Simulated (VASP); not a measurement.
A run of VASP 6.6.1:

Contents of POSCAR:

```
Ge
1.0
    3.9975858431      0.0000000000      0.0000000000
   -1.9987929216      3.4620108940      0.0000000000
    0.0000000000      0.0000000000      6.5993779500
Ge
4
Direct
    0.3333333333      0.6666666667      0.9370987500
    0.6666666667      0.3333333333      0.4370987500
    0.3333333333      0.6666666667      0.5629012500
    0.6666666667      0.3333333333      0.0629012500
```

File INCAR.step1:

```
SYSTEM = Ge
PREC     = Accurate       ! precision mode
ENCUT    = 520            ! plane-wave cutoff, eV
EDIFF    = 1E-5           ! SCF threshold, eV
ISMEAR   = -1             ! smearing method
SIGMA    = 0.05           ! smearing width, eV
LREAL    = .FALSE.        ! projectors in reciprocal space
LASPH    = .TRUE.         ! aspherical terms in the spheres
NELM     = 60             ! most SCF steps
ALGO     = Normal         ! electronic algorithm
ISIF     = 2              ! what is computed and relaxed
LWAVE    = .TRUE.         ! write WAVECAR
NBANDS   = 36             ! bands
GGA      = PE             ! functional
```

File INCAR.step2:

```
SYSTEM = Ge
PREC     = Accurate       ! precision mode
ENCUT    = 520            ! plane-wave cutoff, eV
EDIFF    = 1E-7           ! SCF threshold, eV
ISMEAR   = -1             ! smearing method
SIGMA    = 0.05           ! smearing width, eV
LREAL    = .FALSE.        ! projectors in reciprocal space
LASPH    = .TRUE.         ! aspherical terms in the spheres
NELM     = 60             ! most SCF steps
ALGO     = Normal         ! electronic algorithm
ISIF     = 2              ! what is computed and relaxed
LWAVE    = .FALSE.        ! write WAVECAR
LCHARG   = .TRUE.         ! write CHGCAR
GGA      = PS             ! functional
LHFCALC  = .TRUE.         ! exact exchange
AEXX     = 0.25           ! exact-exchange fraction
PRECFOCK = Normal       
LELF     = .TRUE.         ! ELF
LVHAR    = .TRUE.       
NBANDS   = 36             ! bands
ISTART   = 1
```

KPOINTS

```
Automatic mesh
0
G
  4 4 2
  0 0 0
```

Potentials or basis: VASP PAW PBE potentials, release 64 (Ge_d).

The run is started by

```bash
$ cat potpaw_PBE.64/Ge_d/POTCAR > POTCAR
$ cp INCAR.step1 INCAR
$ mpirun -np 1 vasp_std > vasp.out
$ cp INCAR.step2 INCAR
$ mpirun -np 1 vasp_std > vasp.out
```

Hardware: 1 thread of AMD EPYC 7R13 Processor (Zen 3), with other jobs on the host.

**Question.** Estimate the wall time of this run.

**Answer.** It took 56 min on 1 thread of AMD EPYC 7R13 Processor (Zen 3), with other jobs on the host, peak memory 0.22 GiB. Counts: k points 8.
